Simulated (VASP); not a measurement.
# Sn (Im-3m) in VASP: a series of runs

Runs on Sn. Level: r2SCAN. Tasks: single point.

Everything below comes from runs of VASP 6.6.1. Logs are shortened: lines on timing, memory, paths and dates and some standing lists are left out, and cuts for length are marked.

## Step 1: The cell of the first run

The structure is cubic, space group Im-3m (No. 229). Conventional cell: a = 2.953 Å, b = 2.953 Å, c = 2.953 Å, α = 90.00°, β = 90.00°, γ = 90.00°. Sn (site symmetry m-3m) has 14 Sn at 2.56 to 2.95 Å within 3.4 Å.

## Step 2: Single point, r2SCAN

File POSCAR:

```
Sn
1.0
   -1.4764887980      1.4764887980      1.4764887980
    1.4764887980     -1.4764887980      1.4764887980
    1.4764887980      1.4764887980     -1.4764887980
Sn
1
Direct
    0.0000000000      0.0000000000      0.0000000000
```

File INCAR.step1:

```
ALGO = Normal
EDIFF = 1E-5
ENCUT = 550
GGA = PE
GGA_COMPAT = False
ISMEAR = 0
LASPH = True
LCHARG = False
LREAL = False
LWAVE = True
NBANDS = 13
NELM = 120
PREC = Accurate
SIGMA = 0.1
```

File INCAR.step2:

```
ALGO = Normal
EDIFF = 1E-6
ENCUT = 550
GGA_COMPAT = False
ISIF = 2
ISMEAR = 0
ISTART = 1
LASPH = True
LCHARG = True
LELF = True
LMIXTAU = True
LREAL = False
LVHAR = True
LWAVE = False
METAGGA = R2SCAN
NBANDS = 13
NELM = 120
PREC = Accurate
SIGMA = 0.1
```

File KPOINTS:

```
k-points
0
Gamma
  8 8 8
```

Potentials or basis: VASP PAW PBE potentials, release 64 (Sn_d).

Run with:

```
> cat potpaw_PBE.64/Sn_d/POTCAR > POTCAR
> cp INCAR.step1 INCAR
> mpirun -np 1 vasp_std > vasp.out
> cp INCAR.step2 INCAR
> mpirun -np 1 vasp_std > vasp.out
```

OUTCAR:

```text
EDIFF = 1E-6
   ENCUT = 550
   ISIF = 2
   ISMEAR = 0
   ISTART = 1
   LASPH = True
   LREAL = False
   METAGGA = R2SCAN
   NELM = 120
   PREC = Accurate

 ion  position               nearest neighbor table
   1  0.000  0.000  0.000-

  LATTYP: Found a body centered cubic cell.
 ALAT       =     2.9529775960

  Lattice vectors:

 A1 = (  -1.4764887980,   1.4764887980,   1.4764887980)
 A2 = (   1.4764887980,  -1.4764887980,   1.4764887980)
 A3 = (   1.4764887980,   1.4764887980,  -1.4764887980)

Analysis of symmetry for initial positions (statically):
=====================================================================
 Subroutine PRICEL returns:
 Original cell was already a primitive cell.

 Routine SETGRP: Setting up the symmetry group for a
 body centered cubic supercell.

 Subroutine GETGRP returns: Found 48 space group operations
 (whereof 48 operations were pure point group operations)
 out of a pool of 48 trial point group operations.

The static configuration has the point symmetry O_h .

Analysis of symmetry for dynamics (positions and initial velocities):
=====================================================================
 Subroutine PRICEL returns:
 Original cell was already a primitive cell.

 Routine SETGRP: Setting up the symmetry group for a
 body centered cubic supercell.

 Subroutine GETGRP returns: Found 48 space group operations
 (whereof 48 operations were pure point group operations)
 out of a pool of 48 trial point group operations.

The dynamic configuration has the point symmetry O_h .

 Subroutine INISYM returns: Found 48 space group operations
 (whereof 48 operations are pure point group operations),
 and found     1 'primitive' translations

----------------------------------------------------------------------------------------

                                     Primitive cell

  volume of cell :      12.8751

  direct lattice vectors                    reciprocal lattice vectors
    -1.476488798  1.476488798  1.476488798     0.000000000  0.338641242  0.338641242
     1.476488798 -1.476488798  1.476488798     0.338641242  0.000000000  0.338641242
     1.476488798  1.476488798 -1.476488798     0.338641242  0.338641242  0.000000000

  length of vectors
     2.557353615  2.557353615  2.557353615     0.478911037  0.478911037  0.478911037

  position of ions in fractional coordinates (direct lattice)
     0.000000000  0.000000000  0.000000000

  ion indices of the primitive-cell ions
   primitive index   ion index
                 1           1

----------------------------------------------------------------------------------------

 KPOINTS: k-points

Automatic generation of k-mesh.
 Grid dimensions read from file:
 generate k-points for:    8    8    8

 Generating k-lattice:

  Cartesian coordinates                     Fractional coordinates (reciprocal lattice)
     0.000000000  0.042330155  0.042330155     0.125000000  0.000000000  0.000000000
     0.042330155  0.000000000  0.042330155     0.000000000  0.125000000  0.000000000
     0.042330155  0.042330155  0.000000000     0.000000000  0.000000000  0.125000000

  Length of vectors
     0.059863880  0.059863880  0.059863880

  Shift w.r.t. Gamma in fractional coordinates (k-lattice)
     0.000000000  0.000000000  0.000000000

 Subroutine IBZKPT returns following result:
 ===========================================

 Found     29 irreducible k-points:

 Following reciprocal coordinates:
            Coordinates               Weight
  0.000000  0.000000  0.000000      1.000000
  0.125000  0.000000  0.000000     12.000000
  0.250000  0.000000  0.000000     12.000000
  0.375000  0.000000  0.000000     12.000000
  0.500000  0.000000  0.000000      6.000000
  0.125000  0.125000  0.000000     24.000000
[... 16 lines left out ...]
 -0.250000  0.250000  0.250000      6.000000
 -0.375000  0.375000  0.250000     24.000000
 [... further k-points ...]
   k-points           NKPTS =     29   k-points in BZ     NKDIM =     29   number of bands    NBANDS=     13
   number of dos      NEDOS =    301   number of ions     NIONS =      1
   total plane-waves  NPLWV =   8000
   dimension x,y,z NGX =    20 NGY =   20 NGZ =   20
   dimension x,y,z NGXF=    40 NGYF=   40 NGZF=   40
   ions per type =               1
   NGX,Y,Z   is equivalent  to a cutoff of  13.00, 13.00, 13.00 a.u.
   NGXF,Y,Z  is equivalent  to a cutoff of  26.00, 26.00, 26.00 a.u.
 SYSTEM =  unknown system
   PREC   = accura    normal or accurate (medium, high low for compatibility)
   ISTART =      1    job   : 0-new  1-cont  2-samecut
   ICHARG =      0    charge: 1-file 2-atom 10-const
   ISPIN  =      1    spin polarized calculation?
   LNONCOLLINEAR =      F non collinear calculations
   LSORBIT =      F    spin-orbit coupling
   LASPH  =      T    aspherical Exc in radial PAW
   ENCUT  =  550.0 eV  40.42 Ry    6.36 a.u.   4.89  4.89  4.89*2*pi/ulx,y,z
   NELM   =    120;   NELMIN=  2; NELMDL=  0     # of ELM steps
   EDIFF  = 0.1E-05   stopping-criterion for ELM
   LREAL  =      F    real-space projection
   EDIFFG = 0.1E-04   stopping-criterion for IOM
   NSW    =      0    number of steps for IOM
   IBRION =     -1    ionic relax: 0-MD 1-quasi-New 2-CG
   NFREE  =      0    steps in history (QN), initial steepest desc. (CG)
   ISIF   =      2    stress and relaxation
   ISYM   =      2    0-nonsym 1-usesym 2-fastsym
   POTIM  = 0.5000    time-step for ionic-motion
   TEBEG  =    0.0;   TEEND  =   0.0 temperature during run
   PSTRESS=    0.0 pullay stress
   NELECT =      14.0000    total number of electrons
   NUPDOWN=      -1.0000    fix difference up-down
   EMIN   =  10.00;   EMAX   =-10.00  energy-range for DOS
   EFERMI =   0.00;   METHOD = LEGACY
   ISMEAR =     0;   SIGMA  =   0.10  broadening in eV -4-tet -1-fermi 0-gaus
   EFERMI_NEDOS =   21; number of points for ismear=-14 and -15
   IALGO  =     38    algorithm
   IMIX   =      4    mixing-type and parameters
     AMIX     =   0.40;   BMIX     =  1.00
     AMIX_MAG =   1.60;   BMIX_MAG =  1.00
  volume/ion in A,a.u.               =      12.88        86.89
  Fermi-wavevector in a.u.,A,eV,Ry     =   1.683452  3.181263 38.559047  2.834010
  Thomas-Fermi vector in A             =   2.766650
   LORBIT       =      0    0 simple, 1 ext, 2 COOP (PROOUT), +10 PAW based schemes
   METAGGA = R2SCAN    functional components
   LHFCALC =     F    Hartree Fock is set to
   AEXX    =    0.0000 exact exchange contribution
   IVDW    =     0    specifies the selected vdW correction
   LEPSILON=     F    determine dielectric tensor
   LRPA    =     F    only Hartree local field effects (RPA)
 non-spin polarized calculation
 Gauss-broadening in eV      SIGMA  =   0.10
  energy-cutoff  :      550.00
  volume of cell :       12.88
 maximum number of plane-waves:       385
   NGX =  9   NGY =  9   NGZ =  9

 number of electron      13.9999995 magnetization

 Free energy of the ion-electron system (eV)
  ---------------------------------------------------
  ext. energy  EPLUGINS =         0.00000000
  ---------------------------------------------------
  free energy    TOTEN  =       -19.54508903 eV

  energy without entropy =      -19.54128536  energy(sigma->0) =      -19.54318720

 E-fermi :  21.6922     XC(G=0): -15.9036

 val. band max:       21.6347262564   @ k =  -0.3750   0.5000   0.1250
 cond. band min:      21.9991444478   @ k =   0.2500   0.1250   0.0000
 fundamental gap:      0.3644181915
 Fermi energy:        21.6921569839

 k-point     1 :       0.0000    0.0000    0.0000
  band No.  band energies     occupation
      1      -2.9133      2.00000
      2      -2.9133      2.00000
      3      -2.9133      2.00000
      4      -1.8458      2.00000
      5      -1.8458      2.00000
      6       1.4084      2.00000
      7      34.1403      0.00000
      8      34.1403      0.00000
      9      34.1403      0.00000
     10      40.4246      0.00000
     11      40.4246      0.00000
     12      40.4246      0.00000
     13      41.7944      0.00000

 k-point     2 :       0.1250    0.0000    0.0000
  band No.  band energies     occupation
      1      -2.9877      2.00000
      2      -2.8851      2.00000
      3      -2.6791      2.00000
      4      -1.9213      2.00000
      5      -1.8449      2.00000
      6       2.0670      2.00000
      7      31.3686      0.00000
      8      33.5151      0.00000
      9      34.1064      0.00000
     10      36.8138      0.00000
     11      37.1402      0.00000
     12      38.1598      0.00000
     13      42.8846      0.00000

 k-point     3 :       0.2500    0.0000    0.0000
  band No.  band energies     occupation
      1      -3.1643      2.00000
      2      -2.9692      2.00000
      3      -2.0850      2.00000
      4      -2.0038      2.00000
      5      -1.8392      2.00000
      6       4.1186      2.00000
      7      24.9423      0.00000
      8      31.0935      0.00000
      9      32.6209      0.00000
     10      34.0405      0.00000
     11      36.2129      0.00000
     12      39.5941      0.00000
     13      43.1782      0.00000
[... 305 lines left out ...]
 k-point    23 :      -0.2500    0.2500    0.2500
  band No.  band energies     occupation
      1      -2.6975      2.00000
      2      -2.3944      2.00000
      3      -2.3944      2.00000
      4      -2.2829      2.00000
      5      -2.1391      2.00000
      6       6.8997      2.00000
      7      26.1090      0.00000
      8      26.1090      0.00000
      9      27.8502      0.00000
     10      28.4333      0.00000
     11      42.4495      0.00000
     12      42.4495      0.00000
     13      42.7477      0.00000

 k-point    24 :      -0.3750    0.3750    0.2500
  band No.  band energies     occupation
      1      -3.0104      2.00000
      2      -2.6511      2.00000
      3      -2.4058      2.00000
      4      -2.0710      2.00000
      5      -1.5510      2.00000
      6      10.2635      2.00000
      7      20.4881      2.00000
      8      23.7436      0.00000
      9      27.0070      0.00000
     10      30.1578      0.00000
     11      39.2522      0.00000
     12      41.1377      0.00000
     13      43.7852      0.00000

 [... further k-points ...]
[... 5 lines left out ...]
  --------------------------------------------------------------------------------------
  -------------------------------------------------------------------------------------
  Total       18.5398519     18.5398519     18.5398519      0.0000000      0.0000000     -0.0000000
  in kB     2307.0998022   2307.0998022   2307.0998022      0.0000000      0.0000000     -0.0000000
  external PRESSURE =    2307.0998022 kB  Pullay stress =       0.0000000 kB

 VOLUME and BASIS-vectors are now :
 -----------------------------------------------------------------------------
  energy-cutoff  :      550.00
  volume of cell :       12.88
      direct lattice vectors                 reciprocal lattice vectors
    -1.476488798  1.476488798  1.476488798     0.000000000  0.338641242  0.338641242
     1.476488798 -1.476488798  1.476488798     0.338641242  0.000000000  0.338641242
     1.476488798  1.476488798 -1.476488798     0.338641242  0.338641242  0.000000000

 POSITION                                       TOTAL-FORCE (eV/Angst)
 -----------------------------------------------------------------------------------
      0.00000      0.00000      0.00000        -0.000000     -0.000000     -0.000000
 -----------------------------------------------------------------------------------
    total drift:                                0.000000     -0.000000      0.000000

  FREE ENERGIE OF THE ION-ELECTRON SYSTEM (eV)
  ---------------------------------------------------
  free  energy   TOTEN  =       -19.5450890292 eV

  energy  without entropy=      -19.5412853640  energy(sigma->0) =      -19.54318720
```

It took 23 s on 1 thread of Intel Xeon Platinum 8488C (Sapphire Rapids), shared host; peak memory 0.13 GiB.

Results:

```yaml
Free_energy: -19.5451 eV
Pressure: 230.7 GPa
Band_gap_on_the_k_mesh: zero (band 7 reaches 34.14 eV, above the bottom of band 8 at 16.75 eV)
```

Caveat: the k points lie up to 0.38 Å⁻¹ apart; the PAW data sets were made with another functional, which shifts forces and pressure a little; spin-orbit coupling is left out, which moves the levels of the heavy elements.

## Step 3: Single point, r2SCAN

This run uses another cell than the first one, of 26.60 Å³/atom, 2.066 times its volume.

File POSCAR:

```
Sn
1.0
   -1.8805842721      1.8805842721      1.8805842721
    1.8805842721     -1.8805842721      1.8805842721
    1.8805842721      1.8805842721     -1.8805842721
Sn
1
Direct
    0.0000000000      0.0000000000      0.0000000000
```

File INCAR.step1:

```
SYSTEM = Sn
ALGO = Normal
EDIFF = 1E-5
ENCUT = 550
GGA = PE
GGA_COMPAT = .False.
ISMEAR = 0
LASPH = .True.
LCHARG = .False.
LREAL = .False.
LWAVE = .True.
NBANDS = 13
NELM = 120
PREC = Accurate
SIGMA = 0.1
```

File INCAR.step2:

```
SYSTEM = Sn
ALGO = Normal
EDIFF = 1E-6
ENCUT = 550
GGA_COMPAT = .False.
ISIF = 2
ISMEAR = 0
ISTART = 1
LASPH = .True.
LCHARG = .False.
LMIXTAU = .True.
LREAL = .False.
LWAVE = .False.
METAGGA = R2SCAN
NBANDS = 13
NELM = 120
PREC = Accurate
SIGMA = 0.1
```

File KPOINTS:

```
k-points
0
Gamma
  10 10 10
  0 0 0
```

Potentials or basis: VASP PAW PBE potentials, release 64 (Sn_d).

Run with:

```
> cat potpaw_PBE.64/Sn_d/POTCAR > POTCAR
> cp INCAR.step1 INCAR
> mpirun -np 1 vasp_std > vasp.out
> cp INCAR.step2 INCAR
> mpirun -np 1 vasp_std > vasp.out
```

It took 64 s on 1 thread of Intel Xeon Platinum 8488C (Sapphire Rapids), shared host; peak memory 0.17 GiB.

The run converged. Its results:

```
Free energy            : -24.4902 eV
Pressure               : 0.3 GPa
Band gap on the k mesh : zero (band 7 reaches 16.94 eV, above the bottom of band 8 at 5.81 eV)
```

Levels at points of the mesh, in eV from the Fermi level:
| k point | band 3 | band 4 | band 5 | band 6 | band 7 | band 8 | band 9 | band 10 | band 11 | band 12 |
| --- | --- | --- | --- | --- | --- | --- | --- | --- | --- | --- |
| (0.00, 0.00, 0.00) | -22.28 | -22.12 | -22.12 | -11.81 | 8.66 | 8.66 | 8.66 | 12.96 | 12.96 | 12.96 |
| (0.50, 0.00, 0.00) | -22.13 | -22.13 | -22.02 | -6.66 | -4.79 | 3.84 | 5.95 | 8.70 | 8.71 | 16.16 |
| (0.50, 0.50, 0.50) | -22.05 | -22.05 | -22.05 | -2.17 | -0.61 | -0.61 | -0.61 | 4.18 | 4.18 | 19.23 |

Caveat: the PAW data sets were made with another functional, which shifts forces and pressure a little; spin-orbit coupling is left out, which moves the levels of the heavy elements.
